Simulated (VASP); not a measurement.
# B9CN9O in VASP: single point with PBEsol

Aim: the single point of B9CN9O with PBEsol.

Everything below comes from runs of VASP 6.6.1. Logs are shortened: lines on timing, memory, paths and dates and some standing lists are left out, and cuts for length are marked.

## 1. The cell of the first run

The cell holds a slab with vacuum, 20 atoms: a = 7.530 Å, b = 7.530 Å, c = 13.000 Å, α = 90.00°, β = 90.00°, γ = 120.00°.

## 2. Single point, PBEsol

Contents of INCAR:

```
PREC = Accurate
ENCUT = 520
EDIFF = 1E-6
ISMEAR = -1
SIGMA = 0.02
LREAL = False
LASPH = True
NELM = 120
ALGO = Normal
ISIF = 2
LWAVE = False
LCHARG = False
GGA = PS
NBANDS = 57
GGA_COMPAT = False
NELMDL = -8
```

Contents of KPOINTS:

```
Automatic mesh
0
Gamma
  2 2 1
```

Contents of POSCAR:

```
B9CN9O
1.0
    7.5300000000      0.0000000000      0.0000000000
   -3.7650000000      6.5211710000      0.0000000000
    0.0000000000      0.0000000000     13.0000000000
B N C O
9 9 1 1
Direct
   -0.0049720329     -0.0050750088      0.0610610000
   -0.0049534957      0.3283166474      0.0613165385
   -0.0049191162      0.6616196692      0.0612951538
    0.3284854364     -0.0050150502      0.0612925385
    0.3285723348      0.3283592778      0.0613079231
    0.3284635459      0.6616830014      0.0614523077
    0.6617079371     -0.0050260912      0.0613230000
    0.6617139839      0.3283049931      0.0612582308
    0.6617148543      0.6615885398      0.0612193077
    0.2172643679      0.1060530386      0.0610845385
    0.2173161812      0.4394002243      0.0615363077
    0.2173223751      0.7727563040      0.0614042308
    0.5506374154      0.1060838613      0.0612560769
    0.5506738977      0.4394381009      0.0609518462
    0.5506430211      0.7727572241      0.0613368462
    0.8839862991      0.1060899952      0.0612363846
    0.8839777101      0.4394157123      0.0612906154
    0.8839737090      0.7727444963      0.0611933846
    0.2358472377      0.2386166534      0.3146289231
    0.0747666390      0.1852222553      0.3433240769
```

Potentials or basis: VASP PAW PBE potentials, release 64 (B, N, C, O).

Run with:

```bash
> cat potpaw_PBE.64/B/POTCAR potpaw_PBE.64/N/POTCAR potpaw_PBE.64/C/POTCAR potpaw_PBE.64/O/POTCAR > POTCAR
> mpirun -np 1 vasp_std > vasp.out
```

OUTCAR:

```text
PREC = Accurate
   ENCUT = 520
   EDIFF = 1E-6
   ISMEAR = -1
   LREAL = False
   LASPH = True
   NELM = 120
   ISIF = 2
   GGA = PS
   NELMDL = -8

 ion  position               nearest neighbor table
   1  0.995  0.995  0.061-  18 1.45  16 1.45  10 1.45
   2  0.995  0.328  0.061-  17 1.45  16 1.45  11 1.45
   3  0.995  0.662  0.061-  17 1.45  18 1.45  12 1.45
   4  0.328  0.995  0.061-  13 1.45  12 1.45  10 1.45
   5  0.329  0.328  0.061-  14 1.45  11 1.45  10 1.45
   6  0.328  0.662  0.061-  15 1.45  12 1.45  11 1.45
[... 10 lines left out ...]
  17  0.884  0.439  0.061-   2 1.45   3 1.45   8 1.45
  18  0.884  0.773  0.061-   1 1.45   3 1.45   9 1.45
  19  0.236  0.239  0.315-  20 1.13
  20  0.075  0.185  0.343-  19 1.13

  LATTYP: Found a hexagonal cell.
 ALAT       =     7.5300000000
 C/A-ratio  =     1.7264276228

  Lattice vectors:

 A1 = (   7.5300000000,   0.0000000000,   0.0000000000)
 A2 = (  -3.7650000000,   6.5211710000,   0.0000000000)
 A3 = (   0.0000000000,   0.0000000000,  13.0000000000)

Analysis of symmetry for initial positions (statically):
=====================================================================
 Subroutine PRICEL returns:
 Original cell was already a primitive cell.

 Routine SETGRP: Setting up the symmetry group for a
 hexagonal supercell.

 Subroutine GETGRP returns: Found  1 space group operations
 (whereof  1 operations were pure point group operations)
 out of a pool of 24 trial point group operations.

The static configuration has the point symmetry C_1 .

Analysis of symmetry for dynamics (positions and initial velocities):
=====================================================================
 Subroutine PRICEL returns:
 Original cell was already a primitive cell.

 Routine SETGRP: Setting up the symmetry group for a
 hexagonal supercell.

 Subroutine GETGRP returns: Found  1 space group operations
 (whereof  1 operations were pure point group operations)
 out of a pool of 24 trial point group operations.

The dynamic configuration has the point symmetry C_1 .

 Subroutine INISYM returns: Found  1 space group operations
 (whereof  1 operations are pure point group operations),
 and found     1 'primitive' translations

----------------------------------------------------------------------------------------

                                     Primitive cell

  volume of cell :     638.3574

  direct lattice vectors                    reciprocal lattice vectors
     7.530000000  0.000000000  0.000000000     0.132802125  0.076673346  0.000000000
    -3.765000000  6.521171000  0.000000000     0.000000000  0.153346692  0.000000000
     0.000000000  0.000000000 13.000000000     0.000000000  0.000000000  0.076923077

  length of vectors
     7.530000000  7.529999748 13.000000000     0.153346687  0.153346692  0.076923077

  position of ions in fractional coordinates (direct lattice)
     0.995027967  0.994924991  0.061061000
     0.995046504  0.328316647  0.061316539
     0.995080884  0.661619669  0.061295154
     0.328485436  0.994984950  0.061292538
     0.328572335  0.328359278  0.061307923
     0.328463546  0.661683001  0.061452308
[... 12 lines left out ...]
     0.235847238  0.238616653  0.314628923
     0.074766639  0.185222255  0.343324077

  ion indices of the primitive-cell ions
   primitive index   ion index
                 1           1
                 2           2
                 3           3
                 4           4
                 5           5
                 6           6
[... 12 lines left out ...]
                19          19
                20          20

----------------------------------------------------------------------------------------

 KPOINTS: Automatic mesh

Automatic generation of k-mesh.
 Grid dimensions read from file:
 generate k-points for:    2    2    1

 Generating k-lattice:

  Cartesian coordinates                     Fractional coordinates (reciprocal lattice)
     0.066401062  0.038336673  0.000000000     0.500000000  0.000000000  0.000000000
     0.000000000  0.076673346  0.000000000     0.000000000  0.500000000  0.000000000
     0.000000000  0.000000000  0.076923077     0.000000000  0.000000000  1.000000000

  Length of vectors
     0.076673343  0.076673346  0.076923077

  Shift w.r.t. Gamma in fractional coordinates (k-lattice)
     0.000000000  0.000000000  0.000000000

 Subroutine IBZKPT returns following result:
 ===========================================

 Found      4 irreducible k-points:

 Following reciprocal coordinates:
            Coordinates               Weight
  0.000000  0.000000  0.000000      1.000000
  0.500000  0.000000  0.000000      1.000000
  0.000000  0.500000  0.000000      1.000000
  0.500000  0.500000  0.000000      1.000000
   k-points           NKPTS =      4   k-points in BZ     NKDIM =      4   number of bands    NBANDS=     57
   number of dos      NEDOS =    301   number of ions     NIONS =     20
   total plane-waves  NPLWV = 307328
   dimension x,y,z NGX =    56 NGY =   56 NGZ =   98
   dimension x,y,z NGXF=   112 NGYF=  112 NGZF=  196
   ions per type =               9   9   1   1
   NGX,Y,Z   is equivalent  to a cutoff of  12.36, 12.36, 12.53 a.u.
   NGXF,Y,Z  is equivalent  to a cutoff of  24.73, 24.73, 25.06 a.u.
 SYSTEM =  unknown system
   PREC   = accura    normal or accurate (medium, high low for compatibility)
   ISTART =      0    job   : 0-new  1-cont  2-samecut
   ICHARG =      2    charge: 1-file 2-atom 10-const
   ISPIN  =      1    spin polarized calculation?
   LNONCOLLINEAR =      F non collinear calculations
   LSORBIT =      F    spin-orbit coupling
   LASPH  =      T    aspherical Exc in radial PAW
   ENCUT  =  520.0 eV  38.22 Ry    6.18 a.u.  14.00 14.00 24.17*2*pi/ulx,y,z
   NELM   =    120;   NELMIN=  2; NELMDL= -8     # of ELM steps
   EDIFF  = 0.1E-05   stopping-criterion for ELM
   LREAL  =      F    real-space projection
   EDIFFG = 0.1E-04   stopping-criterion for IOM
   NSW    =      0    number of steps for IOM
   IBRION =     -1    ionic relax: 0-MD 1-quasi-New 2-CG
   NFREE  =      0    steps in history (QN), initial steepest desc. (CG)
   ISIF   =      2    stress and relaxation
   ISYM   =      2    0-nonsym 1-usesym 2-fastsym
   POTIM  = 0.5000    time-step for ionic-motion
   TEBEG  =    0.0;   TEEND  =   0.0 temperature during run
   PSTRESS=    0.0 pullay stress
   NELECT =      82.0000    total number of electrons
   NUPDOWN=      -1.0000    fix difference up-down
   EMIN   =  10.00;   EMAX   =-10.00  energy-range for DOS
   EFERMI =   0.00;   METHOD = LEGACY
   ISMEAR =    -1;   SIGMA  =   0.02  broadening in eV -4-tet -1-fermi 0-gaus
   EFERMI_NEDOS =   21; number of points for ismear=-14 and -15
   IALGO  =     38    algorithm
   IMIX   =      4    mixing-type and parameters
     AMIX     =   0.40;   BMIX     =  1.00
     AMIX_MAG =   1.60;   BMIX_MAG =  1.00
  volume/ion in A,a.u.               =      31.92       215.39
  Fermi-wavevector in a.u.,A,eV,Ry     =   0.826022  1.560955  9.283417  0.682312
  Thomas-Fermi vector in A             =   1.937982
   LORBIT       =      0    0 simple, 1 ext, 2 COOP (PROOUT), +10 PAW based schemes
   GGA     = PS    functional components
   LHFCALC =     F    Hartree Fock is set to
   AEXX    =    0.0000 exact exchange contribution
   IVDW    =     0    specifies the selected vdW correction
   LEPSILON=     F    determine dielectric tensor
   LRPA    =     F    only Hartree local field effects (RPA)
 non-spin polarized calculation
  energy-cutoff  :      520.00
  volume of cell :      638.36
 maximum number of plane-waves:     17178
   NGX = 29   NGY = 29   NGZ = 49

 number of electron      81.9999989 magnetization

 Free energy of the ion-electron system (eV)
  ---------------------------------------------------
  ext. energy  EPLUGINS =         0.00000000
  ---------------------------------------------------
  free energy    TOTEN  =      -179.64514384 eV

  energy without entropy =     -179.64514384  energy(sigma->0) =     -179.64514384

 E-fermi :  -3.0566     XC(G=0):  -3.7750

 val. band max:       -3.5908407746   @ k =   0.0000   0.0000   0.0000
 cond. band min:       0.2352514828   @ k =   0.5000   0.5000   0.0000
 fundamental gap:      3.8260922574
 Fermi energy:        -3.0565960915

 k-point     1 :       0.0000    0.0000    0.0000
  band No.  band energies     occupation
      1     -26.9869      2.00000
      2     -21.1802      2.00000
      3     -19.2411      2.00000
      4     -19.2401      2.00000
      5     -19.2387      2.00000
      6     -19.2341      2.00000
[... 45 lines left out ...]
     52       3.4174      0.00000
     53       3.4359      0.00000

 k-point     2 :       0.5000    0.0000    0.0000
  band No.  band energies     occupation
      1     -26.9871      2.00000
      2     -20.6578      2.00000
      3     -20.6492      2.00000
      4     -19.6683      2.00000
      5     -19.6676      2.00000
      6     -18.1835      2.00000
[... 45 lines left out ...]
     52       3.1591      0.00000
     53       3.4852      0.00000

 k-point     3 :       0.0000    0.5000    0.0000
  band No.  band energies     occupation
      1     -26.9870      2.00000
      2     -20.6549      2.00000
      3     -20.6521      2.00000
      4     -19.6691      2.00000
      5     -19.6668      2.00000
      6     -18.1833      2.00000
[... 45 lines left out ...]
     52       3.2853      0.00000
     53       3.4574      0.00000

 k-point     4 :       0.5000    0.5000    0.0000
  band No.  band energies     occupation
      1     -26.9870      2.00000
      2     -20.6558      2.00000
      3     -20.6512      2.00000
      4     -19.6688      2.00000
      5     -19.6671      2.00000
      6     -18.1834      2.00000
[... 45 lines left out ...]
     52       3.2367      0.00000
     53       3.4819      0.00000
 [bands above 53 left out]

------------------------ aborting loop because EDIFF is reached ----------------------------------------

  FORCE on cell =-STRESS in cart. coord.  units (eV):
  Direction    XX          YY          ZZ          XY          YZ          ZX
  --------------------------------------------------------------------------------------
  -------------------------------------------------------------------------------------
  Total       -1.3882820     -2.1860195     -0.0948653      0.3265966     -0.1012741     -0.3377195
  in kB       -3.4843708     -5.4865672     -0.2380970      0.8197064     -0.2541823     -0.8476230
  external PRESSURE =      -3.0696783 kB  Pullay stress =       0.0000000 kB

 VOLUME and BASIS-vectors are now :
 -----------------------------------------------------------------------------
  energy-cutoff  :      520.00
  volume of cell :      638.36
      direct lattice vectors                 reciprocal lattice vectors
     7.530000000  0.000000000  0.000000000     0.132802125  0.076673346  0.000000000
    -3.765000000  6.521171000  0.000000000     0.000000000  0.153346692  0.000000000
     0.000000000  0.000000000 13.000000000     0.000000000  0.000000000  0.076923077

 POSITION                                       TOTAL-FORCE (eV/Angst)
 -----------------------------------------------------------------------------------
      3.74667      6.48808      0.79379         0.000983     -0.002300     -0.002123
      6.25659      2.14101      0.79712         0.000199     -0.000913     -0.000063
      5.00196      4.31453      0.79684        -0.002408      0.000435     -0.000484
     -1.27262      6.48847      0.79680        -0.000972      0.000840      0.000121
      1.23788      2.14129      0.79700         0.002364     -0.000342      0.003291
     -0.01791      4.31495      0.79888         0.001758      0.001364     -0.000229
[... 12 lines left out ...]
      0.87754      1.55606      4.09018         0.919612      0.325625     -0.344822
     -0.13437      1.20787      4.46321        -0.919269     -0.320542      0.342763
 -----------------------------------------------------------------------------------
    total drift:                                0.000083      0.000065      0.000367

  FREE ENERGIE OF THE ION-ELECTRON SYSTEM (eV)
  ---------------------------------------------------
  free  energy   TOTEN  =      -179.6451438392 eV

  energy  without entropy=     -179.6451438392  energy(sigma->0) =     -179.64514384
```

It took 10 min on 1 thread of Intel Xeon 8259CL, shared host; peak memory 0.72 GiB.

What came out:

| Item | Value |
| --- | --- |
| Free energy | -179.6451 eV |
| Largest force | 1.035 eV/Å |
| Band gap on the k mesh | 3.83 eV (least direct gap 3.84 eV) |

Forces on the atoms (eV/Å):
```
B    0.001 -0.002 -0.002
B    0.000 -0.001  0.000
B   -0.002  0.000  0.000
B   -0.001  0.001  0.000
B    0.002  0.000  0.003
B    0.002  0.001  0.000
B    0.000 -0.002  0.001
B   -0.004  0.002  0.000
B    0.001 -0.003 -0.002
N   -0.001  0.000  0.001
N   -0.001 -0.002  0.002
N    0.000 -0.001  0.000
N    0.001 -0.001  0.000
N    0.000  0.000 -0.001
N   -0.001  0.001 -0.001
N    0.000  0.001  0.001
N    0.001  0.000  0.000
N    0.000  0.001  0.000
C    0.920  0.326 -0.345
O   -0.919 -0.321  0.343
```

Levels at points of the mesh, in eV from the valence-band top:
| k point | band 38 | band 39 | band 40 | band 41 | band 42 | band 43 | band 44 | band 45 |
| --- | --- | --- | --- | --- | --- | --- | --- | --- |
| (0.00, 0.00, 0.00) | -1.32 | -1.32 | 0.00 | 0.00 | 3.84 | 3.88 | 4.61 | 4.64 |
| (0.50, 0.00, 0.00) | -1.08 | -1.08 | -1.07 | -0.91 | 3.85 | 3.89 | 4.72 | 5.40 |
| (0.00, 0.50, 0.00) | -1.08 | -1.08 | -1.07 | -0.91 | 3.83 | 3.88 | 4.74 | 5.40 |
| (0.50, 0.50, 0.00) | -1.08 | -1.08 | -1.07 | -0.91 | 3.83 | 3.87 | 4.75 | 5.41 |

Caveat: the k points lie up to 0.48 Å⁻¹ apart; there is no dipole correction, which matters where the two faces differ; the PAW data sets were made with another functional, which shifts forces and pressure a little.
